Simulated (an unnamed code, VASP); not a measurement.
# Two plane-wave programs on SnO2

```
Sn O
1.0
     3.29394    0.00000    0.00000
    -1.64697    2.85263    0.00000
     0.00000    0.00000   11.00220
Sn O
2 4
Direct
  0.00000 0.00000 0.50000
  0.00000 0.00000 0.00000
  0.66667 0.33333 0.40586
  0.66667 0.33333 0.09414
  0.33333 0.66667 0.59414
  0.33333 0.66667 0.90586
```

Alike in both runs: task single point; functional PBEsol; k mesh 12 × 12 × 2; no spin polarisation.

|  | VASP | unnamed code |
| --- | --- | --- |
| version | VASP 6.6.1 | unnamed code |
| potentials or method | VASP PAW PBE potentials, release 64 (Sn_d, O), cutoff 520 eV | plane waves, PAW |
| occupations | gaussian, width 0.01 eV | fixed |
| valence electrons in the cell | 52 | 52 |

VASP gave:

- pressure (GPa): -9.8
- traceless stress, the component that is largest in VASP (GPa): 4.46

What did the unnamed code give for the same quantities?

Pressure (GPa): -10.2; traceless stress, the component that is largest in VASP (GPa): 4.73.

VASP's potentials were made for PBE, not for PBEsol.
